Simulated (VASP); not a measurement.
# H13C3S2 in VASP: further runs, part 2 of 2

VASP 6.6.1.

## Step 3: Single point, PBE+D3(BJ)

File INCAR:

```
PREC = Accurate
ENCUT = 520
EDIFF = 1E-6
ISMEAR = -1
SIGMA = 0.05
LREAL = Auto
LASPH = T
NELM = 120
ALGO = Normal
ISIF = 2
LWAVE = F
LCHARG = T
GGA = PE
IVDW = 12
LELF = T
LVHAR = T
NBANDS = 61
GGA_COMPAT = F
```

File KPOINTS:

```
regular mesh
0
Gamma
  1 1 1
```

File POSCAR:

```
H13C3S2
1.0
    8.7538210000      0.0000000000      0.0000000000
    0.0000000000      8.7538210000      0.0000000000
    0.0000000000      0.0000000000      8.7538210000
C H S
6 26 4
Direct
    0.6967357455     -0.0347048449      0.1013157569
    0.6107732840      0.1117112173      0.1369002176
    0.3943763529      0.5138327594      0.9499851551
    0.5639365941      0.5064188541      0.8984191018
    0.6661662376      0.1515566745      0.6917550633
    0.7385232117      0.0407821910      0.5816774184
    0.7780488086     -0.0499210573      0.1959601413
    0.6349341619     -0.1452622803      0.1027322811
    0.7612218710     -0.0337795347     -0.0040782191
    0.5379593665      0.1617465105      0.0481275548
    0.5421860922      0.0953412230      0.2433908575
    0.6841126863      0.2100339954      0.1654363277
    0.3449008153      0.6139604637      0.9010807966
    0.3296617557      0.4098324606      0.9082205359
    0.3833069011      0.5150208121      1.0719090555
    0.6240931817      0.4060969490      0.9427311799
    0.5453961190      0.4922878821      0.7690356017
    0.6298506675      0.6046959379      0.9272293779
    0.5590587242      0.1930699748      0.6472944786
    0.6444614300      0.1054168231      0.8163063878
    0.7382147750      0.2539805189      0.6963359201
    0.8486465510      0.0145879154      0.6253040815
    0.6695247710     -0.0618701251      0.5708250146
    0.7512262359      0.0967805944      0.4687438777
    0.1467244989      0.1798757365      0.7662368239
    0.1908423761     -0.0375036227      0.7341137087
   -0.0701636463      0.4725250836      0.9749228366
    0.0569922552      0.3068602842      0.9964220196
    0.2505648676      0.1891631095      0.2580130437
    0.0588200284      0.1036690149      0.1801841733
    1.2114595444      0.4778713204      0.6147029966
    1.1097553857      0.3580836300      0.4466278212
    0.2173793593      0.0654799773      0.8460533977
   -0.0033813805      0.4130996053      1.0921059501
    0.1288580153      0.1107516363      0.3134402680
    1.0783062619      0.4023957081      0.5945746435
```

Potentials or basis: VASP PAW PBE potentials, release 64 (C, H, S).

Command:

```
$ cat potpaw_PBE.64/C/POTCAR potpaw_PBE.64/H/POTCAR potpaw_PBE.64/S/POTCAR > POTCAR
$ mpirun -np 1 vasp_gam > vasp.out
```

OUTCAR:

```text
PREC = Accurate
   ENCUT = 520
   EDIFF = 1E-6
   ISMEAR = -1
   LREAL = Auto
   LASPH = T
   NELM = 120
   ISIF = 2
   GGA = PE
   IVDW = 12
 IVDW          = 12

 ion  position               nearest neighbor table
   1  0.697  0.965  0.101-   9 1.08   7 1.10   8 1.11   2 1.52
   2  0.611  0.112  0.137-  10 1.10  12 1.10  11 1.12   1 1.52
   3  0.394  0.514  0.950-  13 1.07  15 1.07  14 1.13   4 1.55
   4  0.564  0.506  0.898-  18 1.07  16 1.09  17 1.15   3 1.55
   5  0.666  0.152  0.692-  19 1.08  21 1.10  20 1.18   6 1.51
   6  0.739  0.041  0.582-  22 1.06  23 1.09  24 1.11   5 1.51
   7  0.778  0.950  0.196-   1 1.10
   8  0.635  0.855  0.103-   1 1.11
   9  0.761  0.966  0.996-   1 1.08
  10  0.538  0.162  0.048-   2 1.10
  11  0.542  0.095  0.243-   2 1.12
  12  0.684  0.210  0.165-   2 1.10
[... 18 lines left out ...]
  31  0.211  0.478  0.615-  36 1.35
  32  0.110  0.358  0.447-  36 1.38
  33  0.217  0.065  0.846-  26 1.35  25 1.37
  34  0.997  0.413  0.092-  27 1.29  28 1.36
  35  0.129  0.111  0.313-  30 1.32  29 1.36
  36  0.078  0.402  0.595-  31 1.35  32 1.38

  LATTYP: Found a simple cubic cell.
 ALAT       =     8.7538210000

  Lattice vectors:

 A1 = (   8.7538210000,   0.0000000000,   0.0000000000)
 A2 = (   0.0000000000,   8.7538210000,   0.0000000000)
 A3 = (   0.0000000000,   0.0000000000,   8.7538210000)

Analysis of symmetry for initial positions (statically):
=====================================================================
 Subroutine PRICEL returns:
 Original cell was already a primitive cell.

 Routine SETGRP: Setting up the symmetry group for a
 simple cubic supercell.

 Subroutine GETGRP returns: Found  1 space group operations
 (whereof  1 operations were pure point group operations)
 out of a pool of 48 trial point group operations.

The static configuration has the point symmetry C_1 .

Analysis of symmetry for dynamics (positions and initial velocities):
=====================================================================
[... 178 lines left out ...]
   LORBIT       =      0    0 simple, 1 ext, 2 COOP (PROOUT), +10 PAW based schemes
   GGA     = PE    functional components
   LHFCALC =     F    Hartree Fock is set to
   AEXX    =    0.0000 exact exchange contribution
   IVDW    =    12    specifies the selected vdW correction
   LEPSILON=     F    determine dielectric tensor
   LRPA    =     F    only Hartree local field effects (RPA)
 non-spin polarized calculation
  energy-cutoff  :      520.00
  volume of cell :      670.80
 maximum number of plane-waves:      8971
 NGX is ok and might be reduce to    70
   NGX = 33   NGY = 33   NGZ = 33

 number of electron      74.0000000 magnetization

 Free energy of the ion-electron system (eV)
  ---------------------------------------------------
  ext. energy  EPLUGINS =         0.00000000
  ---------------------------------------------------
  free energy    TOTEN  =      -165.81298790 eV

  energy without entropy =     -165.81298790  energy(sigma->0) =     -165.81298790

 E-fermi :  -2.6328     XC(G=0):  -5.0588

 val. band max:       -3.8555291687   @ k =   0.0000   0.0000   0.0000
 cond. band min:       0.5451843017   @ k =   0.0000   0.0000   0.0000
 fundamental gap:      4.4007134703
 Fermi energy:        -2.6327641978

 k-point     1 :       0.0000    0.0000    0.0000
  band No.  band energies     occupation
      1     -16.5573      2.00000
      2     -16.2767      2.00000
      3     -16.2659      2.00000
      4     -16.1708      2.00000
      5     -16.1588      2.00000
      6     -16.1174      2.00000
[... 41 lines left out ...]
     48       3.0646      0.00000
     49       3.2193      0.00000
 [bands above 49 left out]

------------------------ aborting loop because EDIFF is reached ----------------------------------------

 Edisp (eV)   -1.21541

 E8    (eV) :    -0.3071

  FORCE on cell =-STRESS in cart. coord.  units (eV):
  Direction    XX          YY          ZZ          XY          YZ          ZX
  --------------------------------------------------------------------------------------
  -------------------------------------------------------------------------------------
  Total       2.60631     0.23166    -1.13859    -2.61944     0.04857     1.06172
  in kB       6.22507     0.55331    -2.71947    -6.25642     0.11601     2.53586
  external pressure =        1.35 kB  Pullay stress =        0.00 kB

 VOLUME and BASIS-vectors are now :
 -----------------------------------------------------------------------------
  energy-cutoff  :      520.00
  volume of cell :      670.80
      direct lattice vectors                 reciprocal lattice vectors
     8.753821000  0.000000000  0.000000000     0.114235829  0.000000000  0.000000000
     0.000000000  8.753821000  0.000000000     0.000000000  0.114235829  0.000000000
     0.000000000  0.000000000  8.753821000     0.000000000  0.000000000  0.114235829

 POSITION                                       TOTAL-FORCE (eV/Angst)
 -----------------------------------------------------------------------------------
      6.09910      8.45002      0.88690         0.367895     -0.404273      0.763443
      5.34660      0.97790      1.19840        -0.668223      0.485010      0.805175
      3.45230      4.49800      8.31600         0.809916     -1.538726     -0.302250
      4.93660      4.43310      7.86460        -1.819176     -1.382996     -1.738422
      5.83150      1.32670      6.05550        -0.144677      0.070699      1.633397
      6.46490      0.35700      5.09190        -0.747337      0.482137     -0.271147
[... 28 lines left out ...]
      1.12800      0.96950      2.74380         0.515891     -0.028595      0.739305
      0.68548      3.52250      5.20480         0.021783      0.087047     -0.280449
 -----------------------------------------------------------------------------------
    total drift:                                0.015246      0.015964      0.000433

  FREE ENERGIE OF THE ION-ELECTRON SYSTEM (eV)
  ---------------------------------------------------
  free  energy   TOTEN  =      -167.0283951264 eV

  energy  without entropy=     -167.0283951263  energy(sigma->0) =     -167.02839513
```

OSZICAR:

```text
N       E                     dE             d eps       ncg     rms          rms(c)
DAV:   1     0.502760001037E+03    0.50276E+03   -0.30580E+04   122   0.983E+02
DAV:   2    -0.947163687150E+02   -0.59748E+03   -0.57152E+03   164   0.201E+02
DAV:   3    -0.180063091677E+03   -0.85347E+02   -0.84903E+02   156   0.838E+01
DAV:   4    -0.182916524715E+03   -0.28534E+01   -0.28486E+01   180   0.183E+01
DAV:   5    -0.182961220581E+03   -0.44696E-01   -0.44669E-01   180   0.204E+00    0.288E+01
DAV:   6    -0.168881570507E+03    0.14080E+02   -0.22731E+01   148   0.131E+01    0.157E+01
DAV:   7    -0.166245832798E+03    0.26357E+01   -0.82716E+00   148   0.812E+00    0.659E+00
DAV:   8    -0.165827876439E+03    0.41796E+00   -0.10485E+00   164   0.328E+00    0.115E+00
DAV:   9    -0.165810917339E+03    0.16959E-01   -0.14208E-01   164   0.126E+00    0.757E-01
DAV:  10    -0.165812560662E+03   -0.16433E-02   -0.28773E-02   140   0.686E-01    0.325E-01
DAV:  11    -0.165811908620E+03    0.65204E-03   -0.95130E-03   148   0.395E-01    0.256E-01
DAV:  12    -0.165812789827E+03   -0.88121E-03   -0.13631E-03   140   0.135E-01    0.147E-01
DAV:  13    -0.165813057045E+03   -0.26722E-03   -0.11635E-03   132   0.160E-01    0.584E-02
DAV:  14    -0.165812986784E+03    0.70261E-04   -0.59839E-04   140   0.118E-01    0.635E-02
DAV:  15    -0.165812999907E+03   -0.13123E-04   -0.39840E-04   148   0.703E-02    0.326E-02
DAV:  16    -0.165812991110E+03    0.87962E-05   -0.69464E-05   140   0.274E-02    0.166E-02
DAV:  17    -0.165812988273E+03    0.28374E-05   -0.92034E-06   132   0.137E-02    0.144E-02
DAV:  18    -0.165812987902E+03    0.37141E-06   -0.28521E-06   140   0.775E-03
   1 F= -.16702840E+03 E0= -.16702840E+03  d E =-.106063E-09
```

stdout:

```text
POSCAR found type information on POSCAR C H S
 POSCAR found :  3 types and      36 ions
 scaLAPACK will be used
 LDA part: xc-table for (Slater+PW92), standard interpolation
 POSCAR, INCAR and KPOINTS ok, starting setup
 FFT: planning ... GRIDC
 FFT: planning ... GRID_SOFT
 FFT: planning ... GRID
 WAVECAR not read
 entering main loop
```

Run time: 4.1 min. Hardware: 1 thread of Intel Xeon 8259CL, shared host; peak memory 0.6 GiB.

What came out:

```yaml
Free_energy: -167.0284 eV
Pressure: 0.1 GPa
Largest_force: 2.871 eV/Å
Band_gap_on_the_k_mesh: 4.40 eV
Dispersion_energy_per_atom: -0.034 eV
```

Forces on the atoms (eV/Å):
```
C    0.368 -0.404  0.763
C   -0.668  0.485  0.805
C    0.810 -1.539 -0.302
C   -1.819 -1.383 -1.738
C   -0.145  0.071  1.633
C   -0.747  0.482 -0.271
H    0.312 -0.054 -0.096
H   -0.503  0.568 -0.106
H    0.314  0.229 -0.478
H   -0.314 -0.538 -0.216
H    0.012  0.031 -0.540
H    0.498 -0.333 -0.039
H   -0.687  0.817 -0.235
H    0.527  0.801  0.222
H   -0.231  0.186  0.893
H   -0.070 -0.134 -0.068
H    1.140  0.271  1.189
H    0.387  1.024  0.050
H   -0.826  0.078 -0.036
H    0.438  0.616 -1.961
H    0.110  0.073  0.428
H    1.239 -0.634  0.141
H   -0.019 -0.397 -0.201
H   -0.016 -0.287  0.161
H    0.171 -0.154 -0.060
H   -0.042  0.074  0.051
H   -0.874  0.922 -1.292
H   -0.022  0.029  0.300
H   -0.160 -0.185 -0.073
H   -0.254 -0.058 -0.749
H   -0.037 -0.054 -0.088
H   -0.069  0.110  0.599
S   -0.079  0.068 -0.028
S    0.721 -0.839  0.885
S    0.516 -0.029  0.739
S    0.022  0.087 -0.280
```

Caveat: the k points lie up to 0.72 Å⁻¹ apart.

## Step 4: Single point, PBE+D3(BJ)

File INCAR:

```
  PREC = Accurate
  ENCUT = 520
  EDIFF = 1E-6
  ISMEAR = -1
  SIGMA = 0.05
  LREAL = Auto
  LASPH = True
  NELM = 120
  ALGO = Normal
  ISIF = 2
  LWAVE = False
  LCHARG = False
  GGA = PE
  IVDW = 12
  NBANDS = 61
  GGA_COMPAT = False
```

KPOINTS is that of step 3.

File POSCAR:

```
H13C3S2
1.0
    8.7538210000      0.0000000000      0.0000000000
    0.0000000000      8.7538210000      0.0000000000
    0.0000000000      0.0000000000      8.7538210000
C H S
6 26 4
Direct
    0.7030872576     -0.0393542431      0.1055196354
    0.6086142269      0.1062964390      0.1379397637
    0.3827699927      0.4967659266      0.9504649455
    0.5512906878      0.4864275840      0.9053303694
    0.6714896272      0.1724047133      0.7010881305
    0.7205196451      0.0549245866      0.5890799001
    0.7941103662     -0.0626697759      0.1902026555
    0.6303875759     -0.1396989954      0.0929308470
    0.7616673907     -0.0238867119     -0.0040896427
    0.5113538419      0.1035319319      0.0626355051
    0.5635710394      0.0980486121      0.2550429121
    0.6764588858      0.2094970870      0.1216383109
    0.3125834993      0.5975904694      0.9212091497
    0.3044956025      0.4006364763      0.9101282743
    0.3624360151      0.5008555692      1.0715777716
    0.6100079040      0.3908578894      0.9642646337
    0.5752345176      0.4551612376      0.7843089321
    0.6156283068      0.5878233060      0.9178620399
    0.5474066696      0.1872325239      0.7008596589
    0.7160530242      0.1363633092      0.8224865462
    0.7225073485      0.2849612758      0.6722664309
    0.8414496938      0.0267197604      0.5924041627
    0.6631732589     -0.0551530583      0.6080773185
    0.7132656699      0.0882471780      0.4647342001
    0.2252959022      0.1778880331      0.7333140579
    0.1136760736     -0.0148963521      0.7830637615
   -0.1107744835      0.4893748684      0.9777330379
   -0.0026160005      0.2845500268      1.0022251997
    0.2419286389      0.1661103191      0.2229083734
    0.0807076133      0.0335853338      0.1849935017
    1.1533249309      0.5164144892      0.6293594534
    1.0973607982      0.4038236560      0.4540874208
    0.2222458056      0.0792682418      0.8489778349
    0.0001942009      0.4229924281      1.0734055448
    0.1281840239      0.1141901348      0.3118866607
    1.0707095793      0.3831127002      0.6045017370
```

Command:

```
$ cat potpaw_PBE.64/C/POTCAR potpaw_PBE.64/H/POTCAR potpaw_PBE.64/S/POTCAR > POTCAR
$ mpirun -np 1 vasp_gam > vasp.out
```

Wall time 3.8 min (1 thread of Intel Xeon 8259CL, shared host); peak memory 0.59 GiB.

The run converged. Its results:

| Quantity | Value |
| --- | --- |
| Free energy | -166.9728 eV |
| Pressure | -0.5 GPa |
| Largest force | 2.013 eV/Å |
| Band gap on the k mesh | 4.10 eV |
| Dispersion energy per atom | -0.034 eV |

Forces in eV/Å, atoms in the order of the input:
```
C    0.406  0.577 -0.168
C    0.443 -1.233  0.643
C   -1.383 -0.539 -0.585
C   -0.390 -1.725 -0.963
C    0.966  0.439  1.569
C    0.425 -0.893 -1.715
H   -0.336  0.084  0.005
H   -0.126 -0.231  0.160
H    0.122 -0.140 -0.193
H   -0.521  0.340 -0.526
H    0.053  0.357  0.030
H   -0.020  0.183  0.119
H    0.672  0.262 -0.724
H    1.107  0.555  0.217
H    0.412 -0.366  1.022
H   -0.252  0.444  0.250
H   -0.703  0.200  0.185
H    0.584  1.364  0.669
H   -0.091 -0.071  0.268
H   -0.920  0.725 -1.584
H   -0.077 -0.293  0.267
H    0.627  0.040  0.546
H   -0.204  0.035 -0.231
H   -0.643 -0.087  0.766
H   -0.174  0.341 -0.528
H    0.564  0.573  0.192
H    0.865 -0.623  0.634
H   -0.049  0.346  0.016
H    0.286  0.212  0.134
H   -0.032  0.248  0.666
H   -0.474 -0.773  0.188
H   -0.194 -0.217 -0.072
S   -0.394 -1.063  0.431
S   -0.990  0.365 -0.723
S   -0.192 -0.593 -0.819
S    0.634  1.158 -0.146
```

Stress tensor (GPa, compression positive):
```
-0.87 -0.07 -0.08
-0.07 -0.25  0.20
-0.08  0.20 -0.26
```

Levels at points of the mesh, in eV from the valence-band top:
| k point | band 35 | band 36 | band 37 | band 38 | band 39 | band 40 |
| --- | --- | --- | --- | --- | --- | --- |
| (0.00, 0.00, 0.00) | -0.48 | -0.33 | 0.00 | 4.10 | 4.66 | 4.91 |

Caveat: the k points lie up to 0.72 Å⁻¹ apart.

## Step 5: The runs side by side

| cell | gap on the mesh (eV) | pressure (GPa) | largest force (eV/Å) |
| --- | --- | --- | --- |
| as given, atomic positions A | 4.20 | -0.2 | 2.10 |
| as given, atomic positions B | 4.40 | 0.1 | 2.87 |
| as given, atomic positions C | 4.10 | -0.5 | 2.01 |

Alike in all rows: task single point; level PBE+D3(BJ); potentials or basis VASP PAW PBE potentials, release 64 (C, H, S); no spin polarisation; k mesh 1 × 1 × 1; cutoff (eV) 520; smearing fermi-dirac 0.05 eV.

Caveats: all runs use coarse meshes.

Total energies depend on the potentials used, so only differences within one code and one set of settings carry meaning.
